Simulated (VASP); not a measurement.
# Sn2GeO3 (Pmmn) in VASP: further runs

The runs below take Sn2GeO3 through single point, relaxation of cell and atoms, with PBE.

Program: VASP 6.6.1. These are calculated values, not measurements. Logs are shortened: lines on timing, memory, paths and dates and some standing lists are left out, and cuts for length are marked.

## Step 1: The cell of the first run

Symmetry: Pmmn, No. 59, orthorhombic system. Conventional cell: a = 3.828 Å, b = 11.227 Å, c = 4.765 Å, α = 90.00°, β = 90.00°, γ = 90.00°. Within 3.0 Å of Sn (site symmetry m) lie 4 O at 2.24 to 2.27 Å. Ge (site symmetry mm2) has 4 O at 2.07 to 2.14 Å within 2.7 Å. Within 2.8 Å of O (site symmetry m) lie 1 Ge at 2.07 Å and 3 Sn at 2.25 to 2.27 Å and 4 O at 2.64 to 2.76 Å. O (site symmetry mm2) has 2 Ge at 2.14 Å and 2 Sn at 2.24 Å and 4 O at 2.64 Å within 2.8 Å.

## Step 2: Single point, PBE

INCAR reads:

```
  PREC = Accurate
  ENCUT = 520
  EDIFF = 1E-6
  ISMEAR = 0
  SIGMA = 0.15
  LREAL = F
  LASPH = T
  NELM = 80
  ALGO = Normal
  ISIF = 2
  LWAVE = F
  LCHARG = F
  GGA = PE
  NBANDS = 72
```

KPOINTS reads:

```
regular mesh
0
Gamma
  3 1 3
```

POSCAR reads:

```
Sn2GeO3
1.0
    3.8275844229      0.0000000000      0.0000000000
    0.0000000000     11.2269490898      0.0000000000
    0.0000000000      0.0000000000      4.7651024568
Sn Ge O
4 2 6
Direct
    0.0000000000      0.8337312944      0.7517896088
    0.0000000000      0.1662687056      0.7517896088
    0.5000000000      0.6662687056      0.2482103912
    0.5000000000      0.3337312944      0.2482103912
    0.0000000000      0.5000000000      0.7910772508
    0.5000000000      0.0000000000      0.2089227492
    0.0000000000      0.6615720980      0.0011128940
    0.0000000000      0.3384279020      0.0011128940
    0.0000000000      0.0000000000      0.0099674939
    0.5000000000      0.8384279020     -0.0011128940
    0.5000000000      0.1615720980     -0.0011128940
    0.5000000000      0.5000000000     -0.0099674939
```

Potentials or basis: VASP PAW PBE potentials, release 64 (Sn_d, Ge_d, O).

The run is started by

```sh
> cat potpaw_PBE.64/Sn_d/POTCAR potpaw_PBE.64/Ge_d/POTCAR potpaw_PBE.64/O/POTCAR > POTCAR
> mpirun -np 1 vasp_std > vasp.out
```

OUTCAR:

```text
PREC = Accurate
   ENCUT = 520
   EDIFF = 1E-6
   ISMEAR = 0
   LREAL = F
   LASPH = T
   NELM = 80
   ISIF = 2
   GGA = PE

 ion  position               nearest neighbor table
   1  0.000  0.834  0.752-   9 2.24  10 2.25  10 2.25   7 2.27   3 3.58   3 3.58   3 3.60   3 3.60
                             2 3.73
   2  0.000  0.166  0.752-   9 2.24  11 2.25  11 2.25   8 2.27   4 3.58   4 3.58   4 3.60   4 3.60
                             1 3.73
   3  0.500  0.666  0.248-  12 2.24   7 2.25   7 2.25  10 2.27   1 3.58   1 3.58   1 3.60   1 3.60
                             4 3.73
   4  0.500  0.334  0.248-  12 2.24   8 2.25   8 2.25  11 2.27   2 3.58   2 3.58   2 3.60   2 3.60
                             3 3.73
   5  0.000  0.500  0.791-   7 2.07   8 2.07  12 2.14  12 2.14
   6  0.500  0.000  0.209-  10 2.07  11 2.07   9 2.14   9 2.14
   7  0.000  0.662  0.001-   5 2.07   3 2.25   3 2.25   1 2.27
   8  0.000  0.338  0.001-   5 2.07   4 2.25   4 2.25   2 2.27
   9  0.000  0.000  0.010-   6 2.14   6 2.14   1 2.24   2 2.24
  10  0.500  0.838  0.999-   6 2.07   1 2.25   1 2.25   3 2.27
  11  0.500  0.162  0.999-   6 2.07   2 2.25   2 2.25   4 2.27
  12  0.500  0.500  0.990-   5 2.14   5 2.14   3 2.24   4 2.24

  LATTYP: Found a simple orthorhombic cell.
 ALAT       =     3.8275844229
 B/A-ratio  =     1.2449372582
 C/A-ratio  =     2.9331682464

  Lattice vectors:

 A1 = (  -3.8275844229,   0.0000000000,   0.0000000000)
 A2 = (   0.0000000000,   0.0000000000,   4.7651024568)
 A3 = (   0.0000000000,  11.2269490898,   0.0000000000)

Analysis of symmetry for initial positions (statically):
=====================================================================
 Subroutine PRICEL returns:
 Original cell was already a primitive cell.

 Routine SETGRP: Setting up the symmetry group for a
 simple orthorhombic supercell.

 Subroutine GETGRP returns: Found  8 space group operations
 (whereof  4 operations were pure point group operations)
 out of a pool of  8 trial point group operations.

The static configuration has the point symmetry C_2v.
 The point group associated with its full space group is D_2h.

Analysis of symmetry for dynamics (positions and initial velocities):
=====================================================================
 Subroutine PRICEL returns:
 Original cell was already a primitive cell.

 Routine SETGRP: Setting up the symmetry group for a
 simple orthorhombic supercell.

 Subroutine GETGRP returns: Found  8 space group operations
 (whereof  4 operations were pure point group operations)
 out of a pool of  8 trial point group operations.

The dynamic configuration has the point symmetry C_2v.
 The point group associated with its full space group is D_2h.

 Subroutine INISYM returns: Found  8 space group operations
 (whereof  4 operations are pure point group operations),
 and found     1 'primitive' translations

----------------------------------------------------------------------------------------

                                     Primitive cell

  volume of cell :     204.7664

  direct lattice vectors                    reciprocal lattice vectors
     3.827584423  0.000000000  0.000000000     0.261261383  0.000000000  0.000000000
     0.000000000 11.226949090  0.000000000     0.000000000  0.089071393  0.000000000
     0.000000000  0.000000000  4.765102457     0.000000000  0.000000000  0.209859076

  length of vectors
     3.827584423 11.226949090  4.765102457     0.261261383  0.089071393  0.209859076

  position of ions in fractional coordinates (direct lattice)
     0.000000000  0.833731294  0.751789609
     0.000000000  0.166268706  0.751789609
     0.500000000  0.666268706  0.248210391
     0.500000000  0.333731294  0.248210391
     0.000000000  0.500000000  0.791077251
     0.500000000  0.000000000  0.208922749
     0.000000000  0.661572098  0.001112894
     0.000000000  0.338427902  0.001112894
     0.000000000  0.000000000  0.009967494
     0.500000000  0.838427902  0.998887106
     0.500000000  0.161572098  0.998887106
     0.500000000  0.500000000  0.990032506

  ion indices of the primitive-cell ions
   primitive index   ion index
                 1           1
                 2           2
                 3           3
                 4           4
                 5           5
                 6           6
                 7           7
                 8           8
                 9           9
                10          10
                11          11
                12          12

----------------------------------------------------------------------------------------

 KPOINTS: regular mesh

Automatic generation of k-mesh.
 Grid dimensions read from file:
 generate k-points for:    3    1    3

 Generating k-lattice:

  Cartesian coordinates                     Fractional coordinates (reciprocal lattice)
     0.087087128  0.000000000  0.000000000     0.333333333  0.000000000  0.000000000
     0.000000000  0.089071393  0.000000000     0.000000000  1.000000000  0.000000000
     0.000000000  0.000000000  0.069953025     0.000000000  0.000000000  0.333333333

  Length of vectors
     0.087087128  0.089071393  0.069953025

  Shift w.r.t. Gamma in fractional coordinates (k-lattice)
     0.000000000  0.000000000  0.000000000

 Subroutine IBZKPT returns following result:
 ===========================================

 Found      4 irreducible k-points:

 Following reciprocal coordinates:
            Coordinates               Weight
  0.000000  0.000000  0.000000      1.000000
  0.333333  0.000000  0.000000      2.000000
  0.000000  0.000000  0.333333      2.000000
  0.333333  0.000000  0.333333      4.000000
   k-points           NKPTS =      4   k-points in BZ     NKDIM =      4   number of bands    NBANDS=     72
   number of dos      NEDOS =    301   number of ions     NIONS =     12
   total plane-waves  NPLWV =  84672
   dimension x,y,z NGX =    28 NGY =   84 NGZ =   36
   dimension x,y,z NGXF=    56 NGYF=  168 NGZF=   72
   ions per type =               4   2   6
   NGX,Y,Z   is equivalent  to a cutoff of  12.16, 12.44, 12.56 a.u.
   NGXF,Y,Z  is equivalent  to a cutoff of  24.32, 24.88, 25.12 a.u.
 SYSTEM =  unknown system
   PREC   = accura    normal or accurate (medium, high low for compatibility)
   ISTART =      0    job   : 0-new  1-cont  2-samecut
   ICHARG =      2    charge: 1-file 2-atom 10-const
   ISPIN  =      1    spin polarized calculation?
   LNONCOLLINEAR =      F non collinear calculations
   LSORBIT =      F    spin-orbit coupling
   LASPH  =      T    aspherical Exc in radial PAW
   ENCUT  =  520.0 eV  38.22 Ry    6.18 a.u.   7.12 20.87  8.86*2*pi/ulx,y,z
   NELM   =     80;   NELMIN=  2; NELMDL= -5     # of ELM steps
   EDIFF  = 0.1E-05   stopping-criterion for ELM
   LREAL  =      F    real-space projection
   EDIFFG = 0.1E-04   stopping-criterion for IOM
   NSW    =      0    number of steps for IOM
   IBRION =     -1    ionic relax: 0-MD 1-quasi-New 2-CG
   NFREE  =      0    steps in history (QN), initial steepest desc. (CG)
   ISIF   =      2    stress and relaxation
   ISYM   =      2    0-nonsym 1-usesym 2-fastsym
   POTIM  = 0.5000    time-step for ionic-motion
   TEBEG  =    0.0;   TEEND  =   0.0 temperature during run
   PSTRESS=    0.0 pullay stress
   NELECT =     120.0000    total number of electrons
   NUPDOWN=      -1.0000    fix difference up-down
   EMIN   =  10.00;   EMAX   =-10.00  energy-range for DOS
   EFERMI =   0.00;   METHOD = LEGACY
   ISMEAR =     0;   SIGMA  =   0.15  broadening in eV -4-tet -1-fermi 0-gaus
   EFERMI_NEDOS =   21; number of points for ismear=-14 and -15
   IALGO  =     38    algorithm
   IMIX   =      4    mixing-type and parameters
     AMIX     =   0.40;   BMIX     =  1.00
     AMIX_MAG =   1.60;   BMIX_MAG =  1.00
  volume/ion in A,a.u.               =      17.06       115.15
  Fermi-wavevector in a.u.,A,eV,Ry     =   1.369985  2.588895 25.536197  1.876858
  Thomas-Fermi vector in A             =   2.495811
   LORBIT       =      0    0 simple, 1 ext, 2 COOP (PROOUT), +10 PAW based schemes
   GGA     = PE    functional components
   LHFCALC =     F    Hartree Fock is set to
   AEXX    =    0.0000 exact exchange contribution
   IVDW    =     0    specifies the selected vdW correction
   LEPSILON=     F    determine dielectric tensor
   LRPA    =     F    only Hartree local field effects (RPA)
 non-spin polarized calculation
 Gauss-broadening in eV      SIGMA  =   0.15
  energy-cutoff  :      520.00
  volume of cell :      204.77
 maximum number of plane-waves:      5526
   NGX = 15   NGY = 41   NGZ = 17

 number of electron     119.9999957 magnetization

 Free energy of the ion-electron system (eV)
  ---------------------------------------------------
  ext. energy  EPLUGINS =         0.00000000
  ---------------------------------------------------
  free energy    TOTEN  =       -68.57703922 eV

  energy without entropy =      -68.57703922  energy(sigma->0) =      -68.57703922

 E-fermi :   6.6191     XC(G=0): -10.1712

 val. band max:        5.8966961455   @ k =   0.0000   0.0000   0.0000
 cond. band min:       7.4618777419   @ k =   0.3333   0.0000   0.0000
 fundamental gap:      1.5651815963
 Fermi energy:         6.6191428601

 k-point     1 :       0.0000    0.0000    0.0000
  band No.  band energies     occupation
      1     -18.7239      2.00000
      2     -18.7236      2.00000
      3     -18.6689      2.00000
      4     -18.6683      2.00000
      5     -18.6661      2.00000
      6     -18.6661      2.00000
[... 64 lines left out ...]
     71      11.4405      0.00000
     72      11.5107      0.00000

 k-point     2 :       0.3333    0.0000    0.0000
  band No.  band energies     occupation
      1     -18.7053      2.00000
      2     -18.7052      2.00000
      3     -18.6690      2.00000
      4     -18.6688      2.00000
      5     -18.6680      2.00000
      6     -18.6680      2.00000
[... 64 lines left out ...]
     71      11.2491      0.00000
     72      11.7364      0.00000

 k-point     3 :       0.0000    0.0000    0.3333
  band No.  band energies     occupation
      1     -18.7238      2.00000
      2     -18.7234      2.00000
      3     -18.6693      2.00000
      4     -18.6686      2.00000
      5     -18.6661      2.00000
      6     -18.6661      2.00000
[... 64 lines left out ...]
     71      11.7233      0.00000
     72      11.9432      0.00000

 k-point     4 :       0.3333    0.0000    0.3333
  band No.  band energies     occupation
      1     -18.7053      2.00000
      2     -18.7052      2.00000
      3     -18.6691      2.00000
      4     -18.6689      2.00000
      5     -18.6682      2.00000
      6     -18.6681      2.00000
[... 64 lines left out ...]
     71      11.5218      0.00000
     72      11.7498      0.00000

------------------------ aborting loop because EDIFF is reached ----------------------------------------

  FORCE on cell =-STRESS in cart. coord.  units (eV):
  Direction    XX          YY          ZZ          XY          YZ          ZX
  --------------------------------------------------------------------------------------
  -------------------------------------------------------------------------------------
  Total        0.5989917      0.2141149      0.8136955      0.0000000      0.0000000      0.0000000
  in kB        4.6867589      1.6753235      6.3666900      0.0000000      0.0000000      0.0000000
  external PRESSURE =       4.2429241 kB  Pullay stress =       0.0000000 kB

 VOLUME and BASIS-vectors are now :
 -----------------------------------------------------------------------------
  energy-cutoff  :      520.00
  volume of cell :      204.77
      direct lattice vectors                 reciprocal lattice vectors
     3.827584423  0.000000000  0.000000000     0.261261383  0.000000000  0.000000000
     0.000000000 11.226949090  0.000000000     0.000000000  0.089071393  0.000000000
     0.000000000  0.000000000  4.765102457     0.000000000  0.000000000  0.209859076

 POSITION                                       TOTAL-FORCE (eV/Angst)
 -----------------------------------------------------------------------------------
      0.00000      9.36026      3.58235        -0.000000      0.016419     -0.073828
      0.00000      1.86669      3.58235        -0.000000     -0.016419     -0.073828
      1.91379      7.48016      1.18275        -0.000000     -0.016419      0.073828
      1.91379      3.74678      1.18275         0.000000      0.016419      0.073828
      0.00000      5.61347      3.76956        -0.000000      0.000000     -0.076148
      1.91379      0.00000      0.99554        -0.000000      0.000000      0.076148
      0.00000      7.42744      0.00530         0.000000      0.003548      0.003840
      0.00000      3.79951      0.00530        -0.000000     -0.003548      0.003840
      0.00000      0.00000      0.04750        -0.000000      0.000000      0.005645
      1.91379      9.41299      4.75980         0.000000     -0.003548     -0.003840
      1.91379      1.81396      4.75980         0.000000      0.003548     -0.003840
      1.91379      5.61347      4.71761        -0.000000      0.000000     -0.005645
 -----------------------------------------------------------------------------------
    total drift:                                0.000000      0.000000      0.000000

  FREE ENERGIE OF THE ION-ELECTRON SYSTEM (eV)
  ---------------------------------------------------
  free  energy   TOTEN  =       -68.5770392177 eV

  energy  without entropy=      -68.5770392177  energy(sigma->0) =      -68.57703922
```

Wall time 2.1 min (1 thread of Oxide Virtual Turin-like, shared host); peak memory 0.25 GiB.

Results:

```
Free energy            : -68.5770 eV
Pressure               : 0.4 GPa
Largest force          : 0.076 eV/Å
Band gap on the k mesh : 1.57 eV (least direct gap 2.00 eV)
```

Forces in eV/Å, atoms in the order of the input:
```
Sn   0.000  0.016 -0.074
Sn   0.000 -0.016 -0.074
Sn   0.000 -0.016  0.074
Sn   0.000  0.016  0.074
Ge   0.000  0.000 -0.076
Ge   0.000  0.000  0.076
O    0.000  0.004  0.004
O    0.000 -0.004  0.004
O    0.000  0.000  0.006
O    0.000 -0.004 -0.004
O    0.000  0.004 -0.004
O    0.000  0.000 -0.006
```

Stress tensor (GPa, compression positive):
```
0.47 0.00 0.00
0.00 0.17 0.00
0.00 0.00 0.64
```

Caveat: the k points lie up to 0.56 Å⁻¹ apart; spin-orbit coupling is left out, which moves the levels of the heavy elements.

## Step 3: Relaxation of cell and atoms, PBE

This run uses another cell than the first one, of 16.39 Å³/atom.

INCAR reads:

```
PREC = Accurate
ENCUT = 600
EDIFF = 1E-6
ISMEAR = 0
SIGMA = 0.15
LREAL = False
LASPH = True
NELM = 60
ALGO = Normal
ISIF = 3
LWAVE = False
LCHARG = False
GGA = PE
IBRION = 2
NSW = 36
EDIFFG = -0.08
```

KPOINTS reads:

```
Automatic mesh
0
Gamma
  3 1 3
```

POSCAR reads:

```
Sn2GeO3
1.0
    3.8000000000      0.0000000000      0.0000000000
    0.0000000000     11.2500000000      0.0000000000
    0.0000000000      0.0000000000      4.6000000000
Sn Ge O
4 2 6
Direct
    0.0000000000      0.8333000000      0.7620000000
    0.0000000000      0.1667000000      0.7620000000
    0.5000000000      0.6667000000      0.2380000000
    0.5000000000      0.3333000000      0.2380000000
    0.0000000000      0.5000000000      0.7620000000
    0.5000000000      0.0000000000      0.2380000000
    0.0000000000      0.6667000000      0.0000000000
    0.0000000000      0.3333000000      0.0000000000
    0.0000000000      0.0000000000      0.0000000000
    0.5000000000      0.8333000000      0.0000000000
    0.5000000000      0.1667000000      0.0000000000
    0.5000000000      0.5000000000      0.0000000000
```

Potentials or basis: VASP PAW PBE potentials, release 64 (Sn_d, Ge_d, O).

The run is started by

```sh
> cat potpaw_PBE.64/Sn_d/POTCAR potpaw_PBE.64/Ge_d/POTCAR potpaw_PBE.64/O/POTCAR > POTCAR
> mpirun -np 1 vasp_std > vasp.out
```

It took 8.9 min on 1 thread of Oxide Virtual Turin-like, shared host; peak memory 0.33 GiB.

It converged, with:

```yaml
Free_energy: -68.5664 eV
Relaxed_volume: 16.82 Å³/atom
Relaxed_cell: a = 3.800 Å, b = 11.308 Å, c = 4.698 Å, α = 90.00°, β = 90.00°, γ = 90.00°
Space_group_after_relaxing_to_0.1_Å: Pmmn (No. 59)
Energy_gained_by_relaxing: 35.7 meV/atom
Ionic_steps: 6
Pressure_after_relaxing: 0.2 GPa
Largest_force_after_relaxing: 0.065 eV/Å
Band_gap_on_the_k_mesh: 1.50 eV (least direct gap 2.00 eV)
```

Forces on the atoms (eV/Å):
```
Sn   0.000  0.015  0.042
Sn   0.000 -0.015  0.042
Sn   0.000 -0.015 -0.042
Sn   0.000  0.015 -0.042
Ge   0.000  0.000  0.019
Ge   0.000  0.000 -0.019
O    0.000 -0.050  0.042
O    0.000  0.050  0.042
O    0.000  0.000 -0.059
O    0.000  0.050 -0.042
O    0.000 -0.050 -0.042
O    0.000  0.000  0.059
```

Stress tensor (GPa, compression positive):
```
 0.21  0.00  0.00
 0.00 -0.11  0.00
 0.00  0.00  0.60
```

The path:
```
step  energy change (eV)  largest force (eV/Å)  pressure (GPa)  volume (Å³)
   1              0.0000                1.2604            3.78       196.65
   2             -0.2548                1.0657           -3.49       207.86
   3             -0.2893                0.9696           -1.80       204.87
   4             -0.4142                0.2320           -0.36       202.33
   5             -0.4212                0.1083            0.11       201.60
   6             -0.4279                0.0652            0.23       201.86
```

Final structure:
```cif
data_structure
_symmetry_space_group_name_H-M 'P 1'
_symmetry_Int_Tables_number 1
_cell_length_a 3.7998
_cell_length_b 11.3085
_cell_length_c 4.6976
_cell_angle_alpha 90.000
_cell_angle_beta 90.000
_cell_angle_gamma 90.000
_cell_volume 201.86
loop_
_atom_site_label
_atom_site_type_symbol
_atom_site_fract_x
_atom_site_fract_y
_atom_site_fract_z
_atom_site_occupancy
Sn1 Sn 0.00000 0.83475 0.75032 1
Sn2 Sn 0.00000 0.16525 0.75032 1
Sn3 Sn 0.50000 0.66525 0.24968 1
Sn4 Sn 0.50000 0.33475 0.24968 1
Ge1 Ge 0.00000 0.50000 0.78149 1
Ge2 Ge 0.50000 0.00000 0.21851 1
O1 O 0.00000 0.66195 0.99438 1
O2 O 0.00000 0.33805 0.99438 1
O3 O 0.00000 0.00000 0.01539 1
O4 O 0.50000 0.83805 0.00562 1
O5 O 0.50000 0.16195 0.00562 1
O6 O 0.50000 0.50000 0.98461 1
```

Levels at points of the mesh, in eV from the valence-band top:
```tsv
k point	band 57	band 58	band 59	band 60	band 61	band 62	band 63	band 64
(0.00, 0.00, 0.00)	-2.71	-0.92	-0.77	0.00	2.00	3.07	3.47	3.56
```

Caveat: the k points lie up to 0.56 Å⁻¹ apart in the final cell; spin-orbit coupling is left out, which moves the levels of the heavy elements; the relaxation stopped at a loose force limit of 0.08 eV/Å, so its end isn't a converged minimum.
